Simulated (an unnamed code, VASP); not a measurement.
Na in VASP and in the unnamed code

INCAR

```
SYSTEM = Na
  PREC = Accurate
  ENCUT = 520
  EDIFF = 1E-7
  ISMEAR = -1
  SIGMA = 0.1
  LREAL = .FALSE.
  LASPH = .TRUE.
  NELM = 100
  ALGO = Normal
  ISIF = 2
  LWAVE = .FALSE.
  LCHARG = .FALSE.
  GGA = B5
  ALDAX = 1.0
  AGGAX = 1.0
  AGGAC = 1.0
  ALDAC = 0.0
  NBANDS = 14
```

Contents of KPOINTS:

```
regular mesh
0
G
  11 11 6
  0 0 0
```

POSCAR

```
Na
1.0
    3.9023794628      0.0000000000      0.0000000000
   -1.9511897314      3.3795597500      0.0000000000
    0.0000000000      0.0000000000      6.3645131755
Na
2
Direct
    0.3333333333      0.6666666667      0.2500000000
    0.6666666667      0.3333333333      0.7500000000
```

Input for the unnamed code:

```yaml
crystal:
  lattice:
    - [3.9023794628, 0.0, 0.0]
    - [-1.9511897314, 3.37955975, 0.0]
    - [0.0, 0.0, 6.3645131755]
  atoms:
    - { symbol: Na, position: [0.3333333333, 0.6666666667, 0.25] }
    - { symbol: Na, position: [0.6666666667, 0.3333333333, 0.75] }
hamiltonian:
  xc: blyp
  pseudopotentials:
    kind: paw
    paw:
      Na: "pseudopotentials/Na.paw"
basis:
  ecutwfc: 420
  fft_grid_basis: typed
kpoints:
  mp_grid: { grid: [11, 11, 6], shift: [0, 0, 0] }
magnetization:
  spin_polarized: false
scf:
  occupations: { method: fermi_dirac, width: 0.1 }
  lower_state_search: "off"
output:
  stress: true
```

Alike in both runs: task single point; functional BLYP; k mesh 11 × 11 × 6; occupations fermi-dirac, width 0.1 eV; no spin polarisation.

|  | VASP | unnamed code |
| --- | --- | --- |
| version | VASP 6.6.1 | unnamed code |
| potentials or method | VASP PAW PBE potentials, release 64 (Na_pv) | plane waves (420 eV) with PAW, scalar-relativistic |
| plane-wave cutoff (eV) | 520 | 420 |
| valence electrons in the cell | 14 | 18 |

|  | VASP | unnamed code | unnamed code less VASP |
| --- | --- | --- | --- |
| pressure (GPa) | -0.7 | -0.6 | +0.02 |
| traceless stress, the component that is largest in VASP (GPa) | 0.06 | 0.06 | +0.004 |

VASP's potentials were made for PBE, not for BLYP. With one functional, cell and mesh, what is left measures potentials, basis and numerics. VASP's potentials hold 14 valence electrons a cell and the unnamed code's 18, so a difference there can come from the potentials and not from the codes.
